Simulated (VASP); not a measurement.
# Co (Pm-3n) in VASP: notebook

Runs on Co. Level: PBE. Tasks: relaxation of cell and atoms, single point.

Everything below comes from runs of VASP 6.6.1. Logs are shortened: lines on timing, memory, paths and dates and some standing lists are left out, and cuts for length are marked.

## Step 1: The cell of the first run

Symmetry: Pm-3n, No. 223, cubic system. Conventional cell: a = 4.458 Å, b = 4.458 Å, c = 4.458 Å, α = 90.00°, β = 90.00°, γ = 90.00°. Within 3.3 Å of Co (site symmetry m-3) lie 12 Co at 2.49 Å. Within 2.9 Å of Co (site symmetry -4m2) lie 14 Co at 2.23 to 2.73 Å.

## Step 2: Relaxation of cell and atoms, PBE

Input file INCAR:

```
PREC = Accurate
ENCUT = 600
EDIFF = 1E-6
ISMEAR = -1
SIGMA = 0.1
LREAL = False
LASPH = True
NELM = 80
ALGO = Normal
ISIF = 3
LWAVE = False
LCHARG = False
GGA = PE
IBRION = 2
NSW = 80
EDIFFG = -0.01
```

Input file KPOINTS:

```
regular mesh
0
Gamma
  6 6 6
```

Input file POSCAR:

```
Co
1.0
    4.4578576470      0.0000000000      0.0000000000
    0.0000000000      4.4578576470      0.0000000000
    0.0000000000      0.0000000000      4.4578576470
Co
8
Direct
    0.0000000000      0.0000000000      0.0000000000
    0.5000000000      0.5000000000      0.5000000000
    0.2500000000      0.0000000000      0.5000000000
    0.7500000000      0.0000000000      0.5000000000
    0.5000000000      0.2500000000      0.0000000000
    0.5000000000      0.7500000000      0.0000000000
    0.0000000000      0.5000000000      0.2500000000
    0.0000000000      0.5000000000      0.7500000000
```

Potentials or basis: VASP PAW PBE potentials, release 64 (Co).

On the command line:

```sh
$ cat potpaw_PBE.64/Co/POTCAR > POTCAR
$ mpirun -np 1 vasp_std > vasp.out
```

OUTCAR:

```text
PREC = Accurate
   ENCUT = 600
   EDIFF = 1E-6
   ISMEAR = -1
   LREAL = False
   LASPH = True
   NELM = 80
   ISIF = 3
   GGA = PE
   IBRION = 2
   NSW = 80
   EDIFFG = -0.01

 ion  position               nearest neighbor table
   1  0.000  0.000  0.000-   3 2.49   4 2.49   5 2.49   6 2.49   7 2.49   8 2.49   3 2.49   4 2.49
                             7 2.49   8 2.49   5 2.49   6 2.49
   2  0.500  0.500  0.500-   3 2.49   4 2.49   5 2.49   6 2.49   7 2.49   8 2.49   5 2.49   6 2.49
                             3 2.49   4 2.49   7 2.49   8 2.49
   3  0.250  0.000  0.500-   4 2.23   4 2.23   1 2.49   1 2.49   2 2.49   2 2.49   8 2.73   7 2.73
                             8 2.73   7 2.73   6 2.73   5 2.73   5 2.73   6 2.73
   4  0.750  0.000  0.500-   3 2.23   3 2.23   1 2.49   1 2.49   2 2.49   2 2.49   8 2.73   7 2.73
                             8 2.73   7 2.73   6 2.73   5 2.73   5 2.73   6 2.73
   5  0.500  0.250  0.000-   6 2.23   6 2.23   1 2.49   2 2.49   2 2.49   1 2.49   8 2.73   7 2.73
                             7 2.73   8 2.73   3 2.73   4 2.73   3 2.73   4 2.73
   6  0.500  0.750  0.000-   5 2.23   5 2.23   1 2.49   2 2.49   2 2.49   1 2.49   8 2.73   7 2.73
                             7 2.73   8 2.73   3 2.73   4 2.73   3 2.73   4 2.73
   7  0.000  0.500  0.250-   8 2.23   8 2.23   1 2.49   2 2.49   1 2.49   2 2.49   3 2.73   4 2.73
                             5 2.73   3 2.73   4 2.73   6 2.73   5 2.73   6 2.73
   8  0.000  0.500  0.750-   7 2.23   7 2.23   1 2.49   2 2.49   1 2.49   2 2.49   3 2.73   4 2.73
                             5 2.73   3 2.73   4 2.73   6 2.73   5 2.73   6 2.73

  LATTYP: Found a simple cubic cell.
 ALAT       =     4.4578576470

  Lattice vectors:

 A1 = (   4.4578576470,   0.0000000000,   0.0000000000)
 A2 = (   0.0000000000,   4.4578576470,   0.0000000000)
 A3 = (   0.0000000000,   0.0000000000,   4.4578576470)

Analysis of symmetry for initial positions (statically):
=====================================================================
 Subroutine PRICEL returns:
 Original cell was already a primitive cell.

 Routine SETGRP: Setting up the symmetry group for a
 simple cubic supercell.

 Subroutine GETGRP returns: Found 48 space group operations
 (whereof 24 operations were pure point group operations)
 out of a pool of 48 trial point group operations.

The static configuration has the point symmetry T_h .
 The point group associated with its full space group is O_h .

Analysis of symmetry for dynamics (positions and initial velocities):
=====================================================================
 Subroutine PRICEL returns:
 Original cell was already a primitive cell.

 Routine SETGRP: Setting up the symmetry group for a
 simple cubic supercell.

 Subroutine GETGRP returns: Found 48 space group operations
 (whereof 24 operations were pure point group operations)
 out of a pool of 48 trial point group operations.

The dynamic configuration has the point symmetry T_h .
 The point group associated with its full space group is O_h .

 Subroutine INISYM returns: Found 48 space group operations
 (whereof 24 operations are pure point group operations),
 and found     1 'primitive' translations

----------------------------------------------------------------------------------------

                                     Primitive cell

  volume of cell :      88.5888

  direct lattice vectors                    reciprocal lattice vectors
     4.457857647  0.000000000  0.000000000     0.224323000  0.000000000  0.000000000
     0.000000000  4.457857647  0.000000000     0.000000000  0.224323000  0.000000000
     0.000000000  0.000000000  4.457857647     0.000000000  0.000000000  0.224323000

  length of vectors
     4.457857647  4.457857647  4.457857647     0.224323000  0.224323000  0.224323000

  position of ions in fractional coordinates (direct lattice)
     0.000000000  0.000000000  0.000000000
     0.500000000  0.500000000  0.500000000
     0.250000000  0.000000000  0.500000000
     0.750000000  0.000000000  0.500000000
     0.500000000  0.250000000  0.000000000
     0.500000000  0.750000000  0.000000000
     0.000000000  0.500000000  0.250000000
     0.000000000  0.500000000  0.750000000

  ion indices of the primitive-cell ions
   primitive index   ion index
                 1           1
                 2           2
                 3           3
                 4           4
                 5           5
                 6           6
                 7           7
                 8           8

----------------------------------------------------------------------------------------

 KPOINTS: regular mesh

Automatic generation of k-mesh.
 Grid dimensions read from file:
 generate k-points for:    6    6    6

 Generating k-lattice:

  Cartesian coordinates                     Fractional coordinates (reciprocal lattice)
     0.037387167  0.000000000  0.000000000     0.166666667  0.000000000  0.000000000
     0.000000000  0.037387167  0.000000000     0.000000000  0.166666667  0.000000000
     0.000000000  0.000000000  0.037387167     0.000000000  0.000000000  0.166666667

  Length of vectors
     0.037387167  0.037387167  0.037387167

  Shift w.r.t. Gamma in fractional coordinates (k-lattice)
     0.000000000  0.000000000  0.000000000

 Subroutine IBZKPT returns following result:
 ===========================================

 Found     20 irreducible k-points:

 Following reciprocal coordinates:
            Coordinates               Weight
  0.000000  0.000000  0.000000      1.000000
  0.166667  0.000000  0.000000      6.000000
  0.333333  0.000000  0.000000      6.000000
  0.500000  0.000000  0.000000      3.000000
  0.166667  0.166667  0.000000     12.000000
  0.333333  0.166667  0.000000     24.000000
[... 12 lines left out ...]
  0.500000  0.500000  0.333333      6.000000
  0.500000  0.500000  0.500000      1.000000
   k-points           NKPTS =     20   k-points in BZ     NKDIM =     20   number of bands    NBANDS=     43
   number of dos      NEDOS =    301   number of ions     NIONS =      8
   total plane-waves  NPLWV =  46656
   dimension x,y,z NGX =    36 NGY =   36 NGZ =   36
   dimension x,y,z NGXF=    72 NGYF=   72 NGZF=   72
   ions per type =               8
   NGX,Y,Z   is equivalent  to a cutoff of  13.43, 13.43, 13.43 a.u.
   NGXF,Y,Z  is equivalent  to a cutoff of  26.85, 26.85, 26.85 a.u.
 SYSTEM =  unknown system
   PREC   = accura    normal or accurate (medium, high low for compatibility)
   ISTART =      0    job   : 0-new  1-cont  2-samecut
   ICHARG =      2    charge: 1-file 2-atom 10-const
   ISPIN  =      1    spin polarized calculation?
   LNONCOLLINEAR =      F non collinear calculations
   LSORBIT =      F    spin-orbit coupling
   LASPH  =      T    aspherical Exc in radial PAW
   ENCUT  =  600.0 eV  44.10 Ry    6.64 a.u.   8.90  8.90  8.90*2*pi/ulx,y,z
   NELM   =     80;   NELMIN=  2; NELMDL= -5     # of ELM steps
   EDIFF  = 0.1E-05   stopping-criterion for ELM
   LREAL  =      F    real-space projection
   EDIFFG = -.1E-01   stopping-criterion for IOM
   NSW    =     80    number of steps for IOM
   IBRION =      2    ionic relax: 0-MD 1-quasi-New 2-CG
   NFREE  =      1    steps in history (QN), initial steepest desc. (CG)
   ISIF   =      3    stress and relaxation
   ISYM   =      2    0-nonsym 1-usesym 2-fastsym
   POTIM  = 0.5000    time-step for ionic-motion
   TEBEG  =    0.0;   TEEND  =   0.0 temperature during run
   PSTRESS=    0.0 pullay stress
   NELECT =      72.0000    total number of electrons
   NUPDOWN=      -1.0000    fix difference up-down
   EMIN   =  10.00;   EMAX   =-10.00  energy-range for DOS
   EFERMI =   0.00;   METHOD = LEGACY
   ISMEAR =    -1;   SIGMA  =   0.10  broadening in eV -4-tet -1-fermi 0-gaus
   EFERMI_NEDOS =   21; number of points for ismear=-14 and -15
   IALGO  =     38    algorithm
   IMIX   =      4    mixing-type and parameters
     AMIX     =   0.40;   BMIX     =  1.00
     AMIX_MAG =   1.60;   BMIX_MAG =  1.00
  volume/ion in A,a.u.               =      11.07        74.73
  Fermi-wavevector in a.u.,A,eV,Ry     =   1.527775  2.887077 31.757320  2.334097
  Thomas-Fermi vector in A             =   2.635625
   LORBIT       =      0    0 simple, 1 ext, 2 COOP (PROOUT), +10 PAW based schemes
   GGA     = PE    functional components
   LHFCALC =     F    Hartree Fock is set to
   AEXX    =    0.0000 exact exchange contribution
   IVDW    =     0    specifies the selected vdW correction
   LEPSILON=     F    determine dielectric tensor
   LRPA    =     F    only Hartree local field effects (RPA)
 conjugate gradient relaxation of ions
 non-spin polarized calculation
  energy-cutoff  :      600.00
  volume of cell :       88.59
 maximum number of plane-waves:      3016
 NGX is ok and might be reduce to    36
   NGX = 17   NGY = 17   NGZ = 17

--------------------------------------- Ionic step        1  -------------------------------------------

 number of electron      71.9999936 magnetization

 Free energy of the ion-electron system (eV)
  ---------------------------------------------------
  ext. energy  EPLUGINS =         0.00000000
  ---------------------------------------------------
  free energy    TOTEN  =       -53.43916965 eV

  energy without entropy =      -52.57792119  energy(sigma->0) =      -53.00854542

 E-fermi :   9.8549     XC(G=0): -13.2854

 val. band max:        9.8539364746   @ k =   0.3333   0.3333   0.0000
 cond. band min:       9.8559469944   @ k =   0.3333   0.3333   0.3333
 fundamental gap:      0.0020105198
 Fermi energy:         9.8548582831

 k-point     1 :       0.0000    0.0000    0.0000
  band No.  band energies     occupation
      1       1.1834      2.00000
      2       5.3156      2.00000
      3       5.3156      2.00000
      4       5.9850      2.00000
      5       6.3519      2.00000
      6       6.3519      2.00000
[... 990 lines left out ...]
  energy  without entropy=      -52.6318907026  energy(sigma->0) =      -53.01172354

--------------------------------------- Ionic step        3  -------------------------------------------

 number of electron      72.0000076 magnetization

 Free energy of the ion-electron system (eV)
  ---------------------------------------------------
  ext. energy  EPLUGINS =         0.00000000
  ---------------------------------------------------
  free energy    TOTEN  =       -53.55921759 eV

  energy without entropy =      -52.74609384  energy(sigma->0) =      -53.15265571

 E-fermi :  10.5238     XC(G=0): -13.5476

 val. band max:       10.5224182902   @ k =   0.3333   0.3333   0.3333
 cond. band min:      10.5271597235   @ k =   0.1667   0.1667   0.1667
 fundamental gap:      0.0047414333
 Fermi energy:        10.5238421355

 k-point     1 :       0.0000    0.0000    0.0000
  band No.  band energies     occupation
      1       1.5581      2.00000
      2       5.7437      2.00000
      3       5.7437      2.00000
      4       6.4552      2.00000
      5       6.7826      2.00000
      6       6.7826      2.00000
[... 944 lines left out ...]
  FREE ENERGIE OF THE ION-ELECTRON SYSTEM (eV)
  ---------------------------------------------------
  free  energy   TOTEN  =       -53.5592175857 eV

  energy  without entropy=      -52.7460938352  energy(sigma->0) =      -53.15265571

 reached required accuracy - stopping structural energy minimisation
```

Run time: 13 min. Hardware: 1 thread of AMD EPYC 7R13, shared host; peak memory 0.22 GiB.

What came out:

```yaml
Free_energy: -53.5592 eV
Relaxed_volume: 10.59 Å³/atom
Relaxed_cell: a = 4.392 Å, b = 4.392 Å, c = 4.392 Å, α = 90.00°, β = 90.00°, γ = 90.00°
Space_group_after_relaxing_to_0.05_Å: Pm-3n (No. 223)
Energy_gained_by_relaxing: 15.0 meV/atom
Ionic_steps: 3
Pressure_after_relaxing: -0.1 GPa
Band_gap_on_the_k_mesh: zero (band 36 reaches 10.70 eV, above the bottom of band 37 at 10.48 eV)
```

Step by step:
| step | energy change (eV) | largest force (eV/Å) | pressure (GPa) | volume (Å³) |
| --- | --- | --- | --- | --- |
| 1 | 0.0000 | 0.0000 | -9.44 | 88.59 |
| 2 | 0.0476 | 0.0000 | 13.36 | 80.48 |
| 3 | -0.1200 | 0.0000 | -0.13 | 84.73 |

Final structure:
```xyz
8
Lattice="4.3922 0.0000 0.0000 0.0000 4.3922 0.0000 0.0000 0.0000 4.3922" Properties=species:S:1:pos:R:3 pbc="T T T"
Co    0.0000    0.0000    0.0000
Co    2.1961    2.1961    2.1961
Co    1.0981    0.0000    2.1961
Co    3.2942    0.0000    2.1961
Co    2.1961    1.0981    0.0000
Co    2.1961    3.2942    0.0000
Co    0.0000    2.1961    1.0981
Co    0.0000    2.1961    3.2942
```

Levels at points of the mesh, in eV from the Fermi level:
```tsv
k point	band 31	band 32	band 33	band 34	band 35	band 36	band 37	band 38	band 39	band 40
(0.00, 0.00, 0.00)	-0.61	-0.51	-0.51	-0.12	-0.12	0.12	0.12	0.12	0.37	0.37
(0.50, 0.00, 0.00)	-0.41	-0.41	-0.12	-0.12	-0.12	-0.12	-0.05	-0.05	0.35	0.35
(0.50, 0.50, 0.00)	-0.42	-0.39	-0.39	-0.27	-0.09	-0.09	0.01	0.19	0.19	0.20
(0.50, 0.50, 0.50)	-0.01	-0.01	-0.01	-0.01	-0.01	-0.01	0.03	0.03	0.03	0.03
```

Caveat: the run has no spin polarisation. Spin polarisation is off, so any magnetic state and its effect on volume and gap are missing.

## Step 3: Single point, PBE, collinear spin, ferromagnetic start

This run uses another cell than the first one, of 11.14 Å³/atom, 1.006 times its volume.

Input file INCAR:

```
  PREC = Accurate
  ENCUT = 520
  EDIFF = 1E-6
  ISMEAR = -1
  SIGMA = 0.05
  LREAL = F
  LASPH = T
  NELM = 150
  ALGO = Normal
  ISIF = 2
  LWAVE = F
  LCHARG = T
  ISPIN = 2
  MAGMOM = 1.7 1.7 1.7 1.7 1.7 1.7 1.7 1.7
  LORBIT = 11
  LMAXMIX = 4
  GGA = PE
  LELF = T
  LVHAR = T
  NBANDS = 50
```

KPOINTS is that of step 2.

Input file POSCAR:

```
Co
1.0
    4.4669254338      0.0000000000      0.0000000000
    0.0000000000      4.4669254338      0.0000000000
    0.0000000000      0.0000000000      4.4669254338
Co
8
Direct
    0.0000000000      1.0000000000      0.0000000000
    0.5000000000      0.5000000000      0.5000000000
    0.2500000000      0.0000000000      0.5000000000
    0.7500000000      0.0000000000      0.5000000000
    0.5000000000      0.2500000000      1.0000000000
    0.5000000000      0.7500000000      0.0000000000
    1.0000000000      0.5000000000      0.2500000000
    1.0000000000      0.5000000000      0.7500000000
```

Potentials or basis: VASP PAW PBE potentials, release 64 (Co).

On the command line:

```sh
$ cat potpaw_PBE.64/Co/POTCAR > POTCAR
$ mpirun -np 1 vasp_std > vasp.out
```

OUTCAR:

```text
PREC = Accurate
   ENCUT = 520
   EDIFF = 1E-6
   ISMEAR = -1
   LREAL = F
   LASPH = T
   NELM = 150
   ISIF = 2
   ISPIN = 2
   LORBIT = 11
   GGA = PE

 ion  position               nearest neighbor table
   1  0.000  0.000  0.000-   3 2.50   4 2.50   5 2.50   6 2.50   7 2.50   8 2.50   3 2.50   4 2.50
                             7 2.50   8 2.50   5 2.50   6 2.50
   2  0.500  0.500  0.500-   3 2.50   4 2.50   5 2.50   6 2.50   7 2.50   8 2.50   5 2.50   6 2.50
                             3 2.50   4 2.50   7 2.50   8 2.50
   3  0.250  0.000  0.500-   4 2.23   4 2.23   1 2.50   1 2.50   2 2.50   2 2.50   8 2.74   5 2.74
                             5 2.74   6 2.74   6 2.74   7 2.74   8 2.74   7 2.74
[... 2296 lines left out ...]
      2.23346      1.11673      0.00000         0.000000     -0.000000     -0.000000
      2.23346      3.35019      0.00000        -0.000000      0.000000      0.000000
      0.00000      2.23346      1.11673        -0.000000      0.000000     -0.000000
      0.00000      2.23346      3.35019         0.000000     -0.000000      0.000000
 -----------------------------------------------------------------------------------
    total drift:                                0.000000      0.000000     -0.000000

  FREE ENERGIE OF THE ION-ELECTRON SYSTEM (eV)
  ---------------------------------------------------
  free  energy   TOTEN  =       -55.5416235630 eV

  energy  without entropy=      -55.4611573649  energy(sigma->0) =      -55.50139046

 total charge

# of ion       s       p       d       tot
------------------------------------------
    1        0.487   0.516   7.255   8.258
    2        0.487   0.516   7.255   8.258
    3        0.481   0.503   7.255   8.238
    4        0.481   0.503   7.255   8.238
    5        0.481   0.503   7.255   8.238
    6        0.481   0.503   7.255   8.238
    7        0.481   0.503   7.255   8.238
    8        0.481   0.503   7.255   8.238
--------------------------------------------------
tot          3.861   4.047  58.037  65.944

 magnetization (x)

# of ion       s       p       d       tot
------------------------------------------
    1       -0.013  -0.054   1.731   1.664
    2       -0.013  -0.054   1.731   1.664
    3       -0.007  -0.046   1.784   1.732
    4       -0.007  -0.046   1.784   1.732
    5       -0.007  -0.046   1.784   1.732
    6       -0.007  -0.046   1.784   1.732
    7       -0.007  -0.046   1.784   1.732
    8       -0.007  -0.046   1.784   1.732
--------------------------------------------------
tot         -0.065  -0.386  14.169  13.718
```

OSZICAR:

```text
N       E                     dE             d eps       ncg     rms          rms(c)
DAV:   1     0.562043378330E+03    0.56204E+03   -0.30376E+04  4000   0.193E+03
DAV:   2    -0.120554640829E+02   -0.57410E+03   -0.54842E+03  4008   0.386E+02
DAV:   3    -0.619999744504E+02   -0.49945E+02   -0.41489E+02  4034   0.148E+02
DAV:   4    -0.632456799815E+02   -0.12457E+01   -0.12327E+01  4290   0.266E+01
DAV:   5    -0.632863760420E+02   -0.40696E-01   -0.40686E-01  5894   0.324E+00    0.296E+01
DAV:   6    -0.572318372887E+02    0.60545E+01   -0.74639E+01  4108   0.890E+01    0.177E+01
DAV:   7    -0.625101848048E+02   -0.52783E+01   -0.24737E+01  4248   0.104E+02    0.355E+01
DAV:   8    -0.554611501795E+02    0.70490E+01   -0.96443E+00  4462   0.675E+01    0.587E+00
DAV:   9    -0.556139826933E+02   -0.15283E+00   -0.22788E+00  4582   0.129E+01    0.431E+00
DAV:  10    -0.555427835705E+02    0.71199E-01   -0.18151E-01  4284   0.560E+00    0.146E+00
DAV:  11    -0.555410120686E+02    0.17715E-02   -0.26344E-02  4348   0.183E+00    0.821E-01
DAV:  12    -0.555417145745E+02   -0.70251E-03   -0.36447E-03  4940   0.456E-01    0.391E-01
DAV:  13    -0.555416952908E+02    0.19284E-04   -0.12692E-03  4782   0.658E-01    0.165E-01
DAV:  14    -0.555416341629E+02    0.61128E-04   -0.22627E-04  4476   0.271E-01    0.842E-02
DAV:  15    -0.555416400389E+02   -0.58761E-05   -0.64931E-05  4942   0.751E-02    0.441E-02
DAV:  16    -0.555416240718E+02    0.15967E-04   -0.87064E-06  4114   0.376E-02    0.783E-03
DAV:  17    -0.555416235630E+02    0.50876E-06   -0.21350E-06  2616   0.120E-02
   1 F= -.55541624E+02 E0= -.55501390E+02  d E =-.804662E-01  mag=    13.5605
```

It took 9.3 min on 1 thread of AMD EPYC 7R13, shared host; peak memory 0.27 GiB.

What came out:

* Free energy: -55.5416 eV
* Pressure: -0.9 GPa
* Net moment: 13.56 μB per cell
* Site moments: Co +1.66, +1.73 μB
* Valence electrons inside the program's atomic spheres: Co 8.26, 8.24
